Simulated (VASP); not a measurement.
# C (C2/m) in VASP: further runs

Runs on C. Level: PBE+D3(BJ). Tasks: single point.

All numbers are computed with VASP 6.6.1; they aren't measurements. Logs are shortened: lines on timing, memory, paths and dates and some standing lists are left out, and cuts for length are marked.

**1. The cell of the first run**

Symmetry: C2/m, No. 12, monoclinic system. Conventional cell: a = 4.269 Å, b = 2.465 Å, c = 3.650 Å, α = 90.00°, β = 112.95°, γ = 90.00°. C (site symmetry m) has 3 C at 1.37 to 1.55 Å within 1.8 Å.

**2. Single point, PBE+D3(BJ) (atoms displaced along several vibrational modes)**

File INCAR:

```
SYSTEM = C
PREC     = Accurate       ! precision mode
ENCUT    = 520            ! plane-wave cutoff, eV
EDIFF    = 1E-6           ! SCF threshold, eV
ISMEAR   = 0              ! smearing method
SIGMA    = 0.05           ! smearing width, eV
LREAL    = .FALSE.        ! projectors in reciprocal space
LASPH    = .TRUE.         ! aspherical terms in the spheres
NELM     = 100            ! most SCF steps
ALGO     = Normal         ! electronic algorithm
ISIF     = 2              ! what is computed and relaxed
LWAVE    = .FALSE.        ! write WAVECAR
LCHARG   = .FALSE.        ! write CHGCAR
GGA      = PE             ! functional
IVDW     = 12             ! dispersion correction
NBANDS   = 11             ! bands
```

File KPOINTS:

```
Automatic mesh
0
G
  15 15 15
  0 0 0
```

File POSCAR:

```
C
1.0
    1.2324984681      0.7115833223      3.3613878357
   -1.2324984681      0.7115833223      3.3613878357
    0.0000000000     -1.4231666447      3.3613878357
C
2
Direct
    0.1759383971      0.1759383971      0.1337788930
    0.8240616029      0.8240616029      0.8662211070
```

Potentials or basis: VASP PAW PBE potentials, release 64 (C).

On the command line:

```sh
$ cat potpaw_PBE.64/C/POTCAR > POTCAR
$ mpirun -np 1 vasp_std > vasp.out
```

OUTCAR:

```text
SYSTEM = C
   PREC = Accurate
   ENCUT = 520
   EDIFF = 1E-6
   ISMEAR = 0
   LREAL = .FALSE.
   LASPH = .TRUE.
   NELM = 100
   ISIF = 2
   GGA = PE
   IVDW = 12
 IVDW          = 12

 ion  position               nearest neighbor table
   1  0.176  0.176  0.134-   2 1.37   2 1.37   2 1.55
   2  0.824  0.824  0.866-   1 1.37   1 1.37   1 1.55

  LATTYP: Found a trigonal (rhomboedric) cell.
 ALAT       =     3.6502508791
 COS(alpha) =     0.7719881893

  Lattice vectors:

 A1 = (   1.2324984681,   0.7115833223,   3.3613878357)
 A2 = (  -1.2324984681,   0.7115833223,   3.3613878357)
 A3 = (   0.0000000000,  -1.4231666447,   3.3613878357)

Analysis of symmetry for initial positions (statically):
=====================================================================
 Subroutine PRICEL returns:
 Original cell was already a primitive cell.

 Routine SETGRP: Setting up the symmetry group for a
 trigonal (rhombohedral) supercell.

 Subroutine GETGRP returns: Found  4 space group operations
 (whereof  4 operations were pure point group operations)
 out of a pool of 12 trial point group operations.

The static configuration has the point symmetry C_2h.

Analysis of symmetry for dynamics (positions and initial velocities):
=====================================================================
 Subroutine PRICEL returns:
 Original cell was already a primitive cell.

 Routine SETGRP: Setting up the symmetry group for a
 trigonal (rhombohedral) supercell.

 Subroutine GETGRP returns: Found  4 space group operations
 (whereof  4 operations were pure point group operations)
 out of a pool of 12 trial point group operations.

The dynamic configuration has the point symmetry C_2h.

 Subroutine INISYM returns: Found  4 space group operations
 (whereof  4 operations are pure point group operations),
 and found     1 'primitive' translations

----------------------------------------------------------------------------------------

                                     Primitive cell

  volume of cell :      17.6881

  direct lattice vectors                    reciprocal lattice vectors
     1.232498468  0.711583322  3.361387836     0.405680017  0.234219467  0.099165389
    -1.232498468  0.711583322  3.361387836    -0.405680017  0.234219467  0.099165389
     0.000000000 -1.423166645  3.361387836     0.000000000 -0.468438935  0.099165389

  length of vectors
     3.650250879  3.650250879  3.650250879     0.478820227  0.478820227  0.478820227

  position of ions in fractional coordinates (direct lattice)
     0.175938397  0.175938397  0.133778893
     0.824061603  0.824061603  0.866221107

  ion indices of the primitive-cell ions
   primitive index   ion index
                 1           1
                 2           2

----------------------------------------------------------------------------------------

 KPOINTS: Automatic mesh

Automatic generation of k-mesh.
 Grid dimensions read from file:
 generate k-points for:   15   15   15

 Generating k-lattice:

  Cartesian coordinates                     Fractional coordinates (reciprocal lattice)
     0.027045334  0.015614631  0.006611026     0.066666667  0.000000000  0.000000000
    -0.027045334  0.015614631  0.006611026     0.000000000  0.066666667  0.000000000
     0.000000000 -0.031229262  0.006611026     0.000000000  0.000000000  0.066666667

  Length of vectors
     0.031921348  0.031921348  0.031921348

  Shift w.r.t. Gamma in fractional coordinates (k-lattice)
     0.000000000  0.000000000  0.000000000

 Subroutine IBZKPT returns following result:
 ===========================================

 Found    904 irreducible k-points:

 Following reciprocal coordinates:
            Coordinates               Weight
  0.000000  0.000000  0.000000      1.000000
  0.066667 -0.000000  0.000000      4.000000
  0.000000  0.000000  0.066667      2.000000
  0.133333  0.000000  0.000000      4.000000
  0.000000  0.000000  0.133333      2.000000
  0.200000  0.000000 -0.000000      4.000000
[... 16 lines left out ...]
  0.066667  0.000000  0.200000      4.000000
  0.266667  0.066667  0.000000      4.000000
 [... further k-points ...]
   k-points           NKPTS =    904   k-points in BZ     NKDIM =    904   number of bands    NBANDS=     11
   number of dos      NEDOS =    301   number of ions     NIONS =      2
   total plane-waves  NPLWV =  21952
   dimension x,y,z NGX =    28 NGY =   28 NGZ =   28
   dimension x,y,z NGXF=    56 NGYF=   56 NGZF=   56
   ions per type =               2
   NGX,Y,Z   is equivalent  to a cutoff of  12.75, 12.75, 12.75 a.u.
   NGXF,Y,Z  is equivalent  to a cutoff of  25.50, 25.50, 25.50 a.u.
 SYSTEM =  C
   PREC   = accura    normal or accurate (medium, high low for compatibility)
   ISTART =      0    job   : 0-new  1-cont  2-samecut
   ICHARG =      2    charge: 1-file 2-atom 10-const
   ISPIN  =      1    spin polarized calculation?
   LNONCOLLINEAR =      F non collinear calculations
   LSORBIT =      F    spin-orbit coupling
   LASPH  =      T    aspherical Exc in radial PAW
   ENCUT  =  520.0 eV  38.22 Ry    6.18 a.u.   6.79  6.79  6.79*2*pi/ulx,y,z
   NELM   =    100;   NELMIN=  2; NELMDL= -5     # of ELM steps
   EDIFF  = 0.1E-05   stopping-criterion for ELM
   LREAL  =      F    real-space projection
   EDIFFG = 0.1E-04   stopping-criterion for IOM
   NSW    =      0    number of steps for IOM
   IBRION =     -1    ionic relax: 0-MD 1-quasi-New 2-CG
   NFREE  =      0    steps in history (QN), initial steepest desc. (CG)
   ISIF   =      2    stress and relaxation
   ISYM   =      2    0-nonsym 1-usesym 2-fastsym
   POTIM  = 0.5000    time-step for ionic-motion
   TEBEG  =    0.0;   TEEND  =   0.0 temperature during run
   PSTRESS=    0.0 pullay stress
   NELECT =       8.0000    total number of electrons
   NUPDOWN=      -1.0000    fix difference up-down
   EMIN   =  10.00;   EMAX   =-10.00  energy-range for DOS
   EFERMI =   0.00;   METHOD = LEGACY
   ISMEAR =     0;   SIGMA  =   0.05  broadening in eV -4-tet -1-fermi 0-gaus
   EFERMI_NEDOS =   21; number of points for ismear=-14 and -15
   IALGO  =     38    algorithm
   IMIX   =      4    mixing-type and parameters
     AMIX     =   0.40;   BMIX     =  1.00
     AMIX_MAG =   1.60;   BMIX_MAG =  1.00
  volume/ion in A,a.u.               =       8.84        59.68
  Fermi-wavevector in a.u.,A,eV,Ry     =   1.256640  2.374705 21.485554  1.579144
  Thomas-Fermi vector in A             =   2.390338
   LORBIT       =      0    0 simple, 1 ext, 2 COOP (PROOUT), +10 PAW based schemes
   GGA     = PE    functional components
   LHFCALC =     F    Hartree Fock is set to
   AEXX    =    0.0000 exact exchange contribution
   IVDW    =    12    specifies the selected vdW correction
   LEPSILON=     F    determine dielectric tensor
   LRPA    =     F    only Hartree local field effects (RPA)
 non-spin polarized calculation
 Gauss-broadening in eV      SIGMA  =   0.05
  energy-cutoff  :      520.00
  volume of cell :       17.69
 maximum number of plane-waves:       490
   NGX = 13   NGY = 13   NGZ = 13

 number of electron       8.0000000 magnetization

 Free energy of the ion-electron system (eV)
  ---------------------------------------------------
  ext. energy  EPLUGINS =         0.00000000
  ---------------------------------------------------
  free energy    TOTEN  =       -18.00455526 eV

  energy without entropy =      -18.00455526  energy(sigma->0) =      -18.00455526

 E-fermi :   4.6412     XC(G=0): -10.3127

 val. band max:        4.4845845913   @ k =  -0.1333   0.4667   0.1333
 cond. band min:       4.7966471331   @ k =  -0.1333   0.4667   0.1333
 fundamental gap:      0.3120625417
 Fermi energy:         4.6411996030

 k-point     1 :       0.0000    0.0000    0.0000
  band No.  band energies     occupation
      1     -14.9936      2.00000
      2      -1.9101      2.00000
      3       0.0024      2.00000
      4       3.6424      2.00000
      5       8.7225      0.00000
      6      10.6872      0.00000
      7      15.3873      0.00000
      8      16.2516      0.00000
      9      17.3322      0.00000
     10      27.2169      0.00000
     11      30.0564      0.00000

 k-point     2 :       0.0667   -0.0000    0.0000
  band No.  band energies     occupation
      1     -14.8875      2.00000
      2      -1.8015      2.00000
      3      -0.2938      2.00000
      4       3.2772      2.00000
      5       8.8615      0.00000
      6      11.0015      0.00000
      7      15.4921      0.00000
      8      15.9157      0.00000
      9      17.5476      0.00000
     10      27.5723      0.00000
     11      29.4850      0.00000

 k-point     3 :       0.0000    0.0000    0.0667
  band No.  band energies     occupation
      1     -14.8852      2.00000
      2      -1.8092      2.00000
      3      -0.1418      2.00000
      4       3.0191      2.00000
      5       8.8410      0.00000
      6      11.0434      0.00000
      7      15.7560      0.00000
      8      15.9534      0.00000
      9      17.4448      0.00000
     10      27.5553      0.00000
     11      28.9583      0.00000

 k-point     4 :       0.1333    0.0000    0.0000
  band No.  band energies     occupation
      1     -14.5702      2.00000
      2      -1.4971      2.00000
      3      -1.0940      2.00000
      4       2.3966      2.00000
      5       9.2718      0.00000
      6      11.6387      0.00000
      7      14.7401      0.00000
      8      16.1418      0.00000
      9      18.2167      0.00000
     10      27.7466      0.00000
     11      28.5302      0.00000
[... 239 lines left out ...]
 k-point    22 :      -0.2000    0.0000   -0.0667
  band No.  band energies     occupation
      1     -14.2477      2.00000
      2      -1.9861      2.00000
      3      -1.1919      2.00000
      4       1.8430      2.00000
      5       9.8680      0.00000
      6      12.2212      0.00000
      7      13.7328      0.00000
      8      16.3189      0.00000
      9      18.9964      0.00000
     10      26.3766      0.00000
     11      29.1138      0.00000

 k-point    23 :       0.0667    0.0000    0.2000
  band No.  band energies     occupation
      1     -14.2293      2.00000
      2      -1.3164      2.00000
      3      -1.0432      2.00000
      4       0.5731      2.00000
      5       9.7821      0.00000
      6      12.1151      0.00000
      7      14.3677      0.00000
      8      17.0578      0.00000
      9      18.8641      0.00000
     10      25.2570      0.00000
     11      28.9768      0.00000

 k-point    24 :       0.2667    0.0667    0.0000
  band No.  band energies     occupation
      1     -13.6041      2.00000
      2      -2.9537      2.00000
      3      -0.6377      2.00000
      4       0.3394      2.00000
      5      10.4384      0.00000
      6      12.4225      0.00000
      7      12.8783      0.00000
      8      17.5935      0.00000
      9      20.1759      0.00000
     10      24.0526      0.00000
     11      28.1552      0.00000

 [... further k-points ...]

------------------------ aborting loop because EDIFF is reached ----------------------------------------

 Edisp (eV)   -0.31256

 E8    (eV) :    -0.0886

  FORCE on cell =-STRESS in cart. coord.  units (eV):
  Direction    XX          YY          ZZ          XY          YZ          ZX
  --------------------------------------------------------------------------------------
  -------------------------------------------------------------------------------------
  Total       2.17979    -0.23329    -0.16848     0.00000     0.51465     0.00000
  in kB     197.44408   -21.13115   -15.26097     0.00000    46.61699     0.00000
  external pressure =       53.68 kB  Pullay stress =        0.00 kB

 VOLUME and BASIS-vectors are now :
 -----------------------------------------------------------------------------
  energy-cutoff  :      520.00
  volume of cell :       17.69
      direct lattice vectors                 reciprocal lattice vectors
     1.232498468  0.711583322  3.361387836     0.405680017  0.234219467  0.099165389
    -1.232498468  0.711583322  3.361387836    -0.405680017  0.234219467  0.099165389
     0.000000000 -1.423166645  3.361387836     0.000000000 -0.468438935  0.099165389

 POSITION                                       TOTAL-FORCE (eV/Angst)
 -----------------------------------------------------------------------------------
      0.00000      0.06000      1.63248         0.000000     -5.394927      1.443447
      0.00000     -0.06000      8.45169         0.000000      5.394927     -1.443447
 -----------------------------------------------------------------------------------
    total drift:                               -0.000000      0.000000      0.000000

  FREE ENERGIE OF THE ION-ELECTRON SYSTEM (eV)
  ---------------------------------------------------
  free  energy   TOTEN  =       -18.3171127373 eV

  energy  without entropy=      -18.3171127330  energy(sigma->0) =      -18.31711274
```

Wall time 96 s (1 thread of Intel Xeon 6975P-C (Granite Rapids), shared host); peak memory 0.27 GiB.

Results:

- Free energy: -18.3171 eV
- Pressure: 5.4 GPa
- Largest force: 5.585 eV/Å
- Dispersion energy per atom: -0.156 eV

Forces on the atoms (eV/Å):
```
C    0.000 -5.395  1.443
C    0.000  5.395 -1.443
```

Stress tensor (GPa, compression positive):
```
19.74  0.00  0.00
 0.00 -2.11  4.66
 0.00  4.66 -1.53
```

Caveat: the cell differs from its parent crystal (atoms displaced along several vibrational modes); the stress differs along the axes, from -2 to 20 GPa; forces of over 1 eV/Å act on the atoms, so gaps and moduli don't describe the material at rest.

**3. Single point, PBE+D3(BJ) (atoms displaced along several vibrational modes)**

File INCAR:

```
  PREC = Accurate
  ENCUT = 520
  EDIFF = 1E-7
  ISMEAR = 0
  SIGMA = 0.05
  LREAL = F
  LASPH = T
  NELM = 60
  ALGO = Normal
  ISIF = 2
  LWAVE = F
  LCHARG = T
  GGA = PE
  IVDW = 12
  LELF = T
  LVHAR = T
  NBANDS = 11
```

File KPOINTS:

```
Automatic mesh
0
Gamma
  15 15 15
```

File POSCAR:

```
C
1.0
    1.2324984681      0.7115833223      3.3613878357
   -1.2324984681      0.7115833223      3.3613878357
    0.0000000000     -1.4231666447      3.3613878357
C
2
Direct
    0.1712280412      0.1712280412      0.1290685370
    0.8287719588      0.8287719588      0.8709314630
```

Potentials or basis: VASP PAW PBE potentials, release 64 (C).

On the command line:

```sh
$ cat potpaw_PBE.64/C/POTCAR > POTCAR
$ mpirun -np 1 vasp_std > vasp.out
```

Wall time 1.9 min (1 thread of Intel Xeon 6975P-C (Granite Rapids), shared host); peak memory 0.27 GiB.

The run converged. Its results:

```yaml
Free_energy: -18.1115 eV
Pressure: 3.5 GPa
Largest_force: 5.859 eV/Å
Dispersion_energy_per_atom: -0.156 eV
```

Forces in eV/Å, atoms in the order of the input:
```
C    0.000 -5.099  2.886
C    0.000  5.099 -2.886
```

Stress tensor (GPa, compression positive):
```
17.28  0.00  0.00
 0.00 -0.83  8.74
 0.00  8.74 -5.89
```

Caveat: the cell differs from its parent crystal (atoms displaced along several vibrational modes); the stress differs along the axes, from -6 to 17 GPa; forces of over 1 eV/Å act on the atoms, so gaps and moduli don't describe the material at rest.

**4. Single point, PBE+D3(BJ) (atoms displaced along several vibrational modes)**

File INCAR:

```
PREC = Accurate
ENCUT = 520
EDIFF = 1E-7
ISMEAR = 0
SIGMA = 0.05
LREAL = F
LASPH = T
NELM = 100
ALGO = Normal
ISIF = 2
LWAVE = F
LCHARG = T
GGA = PE
IVDW = 12
LELF = T
LVHAR = T
NBANDS = 11
```

KPOINTS is that of step 3.

File POSCAR:

```
C
1.0
    1.2324984681      0.7115833223      3.3613878357
   -1.2324984681      0.7115833223      3.3613878357
    0.0000000000     -1.4231666447      3.3613878357
C
2
Direct
    0.1642014571      0.1642014571      0.1431217051
    0.8357985429      0.8357985429      0.8568782949
```

On the command line:

```sh
$ cat potpaw_PBE.64/C/POTCAR > POTCAR
$ mpirun -np 1 vasp_std > vasp.out
```

Run time: 1.8 min. Hardware: 1 thread of Intel Xeon 6975P-C (Granite Rapids), shared host; peak memory 0.28 GiB.

Results (log left out):

- Free energy: -18.3508 eV
- Pressure: -0.3 GPa
- Largest force: 4.152 eV/Å
- Dispersion energy per atom: -0.156 eV

Forces in eV/Å, atoms in the order of the input:
```
C    0.000 -2.797  3.069
C    0.000  2.797 -3.069
```

Stress tensor (GPa, compression positive):
```
 7.54  0.00  0.00
 0.00 -2.22  4.79
 0.00  4.79 -6.19
```

Caveat: the cell differs from its parent crystal (atoms displaced along several vibrational modes); the stress differs along the axes, from -6 to 8 GPa; forces of over 1 eV/Å act on the atoms, so gaps and moduli don't describe the material at rest.

(Part 1 of 2 ends here.)
